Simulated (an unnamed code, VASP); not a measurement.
WSe2 in VASP and in the unnamed code

```xyz
3
Lattice="3.3179 0.0000 0.0000 -1.6590 2.8734 0.0000 0.0000 0.0000 16.6581" Properties=species:S:1:pos:R:3 pbc="T T T"
W     0.0093    0.0153    0.0022
Se    0.0076    1.9332    1.6435
Se   -0.0169    1.8826   15.0125
```

Change from the starting cell: all atoms moved at random (sigma 0.03 Å a component).

Alike in both runs: task single point; functional r2SCAN; k mesh 12 × 12 × 2; occupations gaussian, width 0.05 eV; no spin polarisation.

|  | VASP | unnamed code |
| --- | --- | --- |
| version | VASP 6.6.1 | unnamed code |
| potentials or method | VASP PAW PBE potentials, release 64 (W_sv, Se) | scalar-relativistic, plane waves, PAW |
| plane-wave cutoff (eV) | 520 | 500 |
| valence electrons in the cell | 26 | 46 |

The unnamed code gave:

* gap on the k mesh at the Fermi level (eV): 1.60
* least direct gap on the mesh (eV): 1.60
* rms of the force components (eV/Å): 0.286

Task: What did VASP give for the same quantities?

Result: gap on the k mesh at the Fermi level (eV): 1.59; least direct gap on the mesh (eV): 1.59; rms of the force components (eV/Å): 0.298.

VASP's potentials were made for PBE, not for r2SCAN. Atom by atom the forces differ by 0.022 eV/Å (rms over components). VASP's potentials hold 26 valence electrons a cell and the unnamed code's 46, so a difference there can come from the potentials and not from the codes.

Spin-orbit coupling is off throughout.

Time and hardware:

- unnamed code: 16 s of wall time on 2 threads of an AMD EPYC 9R45 (Zen 5), started by `dft run input.yaml --threads 2 --pin off --max-ram 5120MiB --backend cpu --events-out ev --progress --plain --runs-dir out`.

Each run was timed once on a host shared with other jobs, which can slow it. A time includes anything else that the run computed. The unnamed code was a development build. These times show the scale of the cost.
